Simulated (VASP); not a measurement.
Wanted: the native input for a VASP 6.6.1 run.

```
Task                   : single point
Functional             : r2SCAN
Potentials or basis    : VASP PAW PBE potentials, release 64 (Cd, Si, N)
Cutoff                 : 660 eV
k mesh                 : 12 × 12 × 4
Occupations            : fermi-dirac, width 0.02 eV
Spin                   : no spin polarisation
Dipole correction      : no
Further INCAR settings : ALGO = Normal; EDIFF = 1e-06; NBANDS = 21
```

CdSiN2:

```xyz
4
Lattice="3.1173 0.0000 0.0000 -1.5587 2.6997 0.0000 0.0000 0.0000 5.7446" Properties=species:S:1:pos:R:3 pbc="T T T"
Cd    0.0000    1.7998    0.0616
Si    1.5587    0.8999    3.0079
N     0.0000    1.7998    2.3549
N     1.5587    0.8999    4.6286
```

The input as run:

POSCAR

```
CdSiN2
1.0
    3.1173230796      0.0000000000      0.0000000000
   -1.5586615398      2.6996809788      0.0000000000
    0.0000000000      0.0000000000      5.7445883927
Cd Si N
1 1 2
Direct
    0.3333333333      0.6666666667      0.0107310088
    0.6666666667      0.3333333333      0.5236034729
    0.3333333333      0.6666666667      0.4099277696
    0.6666666667      0.3333333333      0.8057377487
```

INCAR.step1

```
PREC = Accurate
ENCUT = 660
ISMEAR = -1
SIGMA = 0.02
LREAL = False
LASPH = True
NELM = 120
NBANDS = 21
GGA = PE
ALGO = Normal
EDIFF = 1E-5
LWAVE = True
LCHARG = False
GGA_COMPAT = False
```

INCAR.step2

```
PREC = Accurate
ENCUT = 660
EDIFF = 1E-6
ISMEAR = -1
SIGMA = 0.02
LREAL = False
LASPH = True
NELM = 120
ALGO = Normal
ISIF = 2
LWAVE = False
LCHARG = True
METAGGA = R2SCAN
LMIXTAU = True
LELF = True
LVHAR = True
NBANDS = 21
ISTART = 1
GGA_COMPAT = False
```

KPOINTS

```
regular mesh
0
Gamma
  12 12 4
```

Potentials or basis: VASP PAW PBE potentials, release 64 (Cd, Si, N).

Command:

```console
$ cat potpaw_PBE.64/Cd/POTCAR potpaw_PBE.64/Si/POTCAR potpaw_PBE.64/N/POTCAR > POTCAR
$ cp INCAR.step1 INCAR
$ mpirun -np 1 vasp_std > vasp.out
$ cp INCAR.step2 INCAR
$ mpirun -np 1 vasp_std > vasp.out
```

It gave:

The pressure is 1.3 GPa and the largest force is 0.180 eV/Å. The band gap on the k mesh is zero (filled and empty bands touch).

Caveat: semilocal functionals underestimate gaps, and a narrow one can read as zero; the PAW data sets were made with another functional, which shifts forces and pressure a little.

Wall time 9.4 min on 1 thread of Intel Xeon 8259CL, on a shared host, peak memory 0.27 GiB.
